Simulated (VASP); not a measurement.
**Hf2Pd2Se2Br2O3: single point with r2SCAN0**

The system is Hf2Pd2Se2Br2O3.

```xyz
11
Lattice="5.7607 0.0050 -0.0029 -0.5275 5.8466 0.0341 -1.4844 -0.9264 6.6459" Properties=species:S:1:pos:R:3 pbc="T T T"
Hf    3.5658    1.9949    2.3367
Hf    0.5362    2.1009    3.9624
Pd    3.9042   -0.0043    5.6409
Pd    0.4456    4.9498    2.4142
Se    2.0523    1.4944    6.2402
Se    2.4066    4.0824    3.5487
Br    4.1617    5.6554    1.0519
Br   -0.4152    4.0015    5.7576
O     4.5038    1.1491    3.9299
O     1.7546    1.0574    2.7229
O    -0.4225    3.0696    2.4575
```

```json
{"Program": "VASP 6.6.1", "Task": "single point", "Functional": "r2SCAN0", "Potentials or basis": "VASP PAW PBE potentials, release 64 (Hf_pv, Pd, Se, Br, O)", "Cutoff": "520 eV", "k mesh": "2 × 2 × 2", "Occupations": "fermi-dirac, width 0.05 eV", "Spin": "no spin polarisation"}
```

```json
{
  "Pressure": "-4.8 GPa",
  "Largest force": "0.730 eV/Å",
  "Band gap on the k mesh": "2.17 eV"
}
```

Forces in eV/Å, atoms in the order of the input:
```
Hf   0.210 -0.143  0.420
Hf  -0.289  0.021 -0.670
Pd  -0.272  0.238  0.249
Pd   0.114 -0.158  0.082
Se   0.220 -0.234 -0.081
Se  -0.377 -0.413 -0.348
Br   0.113  0.289 -0.002
Br  -0.045 -0.032 -0.187
O    0.294  0.451 -0.262
O   -0.045  0.278  0.294
O    0.078 -0.297  0.504
```

Stress tensor (GPa, compression positive):
```
-5.74 -0.25 -0.16
-0.25 -4.29  0.27
-0.16  0.27 -4.38
```

Levels at points of the mesh, in eV from the valence-band top:
| k point | band 40 | band 41 | band 42 | band 43 | band 44 | band 45 |
| --- | --- | --- | --- | --- | --- | --- |
| (0.00, 0.00, 0.00) | -0.69 | -0.34 | -0.09 | 2.51 | 2.64 | 4.88 |
| (0.50, 0.00, 0.00) | -1.19 | -0.44 | -0.03 | 2.99 | 3.33 | 4.81 |
| (0.00, 0.50, 0.00) | -0.94 | -0.51 | -0.23 | 2.87 | 3.37 | 4.73 |
| (0.50, 0.50, 0.00) | -0.86 | -0.55 | 0.00 | 2.17 | 3.08 | 4.68 |
| (0.00, 0.00, 0.50) | -0.77 | -0.59 | -0.16 | 2.23 | 2.98 | 5.04 |
| (0.50, 0.00, 0.50) | -0.76 | -0.34 | -0.18 | 2.81 | 3.36 | 4.66 |
| (0.00, 0.50, 0.50) | -0.77 | -0.41 | -0.13 | 2.98 | 3.22 | 4.50 |
| (0.50, 0.50, 0.50) | -0.79 | -0.53 | -0.11 | 2.48 | 2.90 | 4.71 |

Wall time 29 min on 2 MPI ranks on Intel(R) Xeon(R) Platinum 8375C CPU @ 2.90GHz (Ice Lake), with other jobs on the host, peak memory 0.52 GiB a rank.

Caveat: the k points lie up to 0.56 Å⁻¹ apart; the PAW data sets were made with another functional, which shifts forces and pressure a little; spin-orbit coupling is left out, which moves the levels of the heavy elements. A k mesh can miss the band edges.
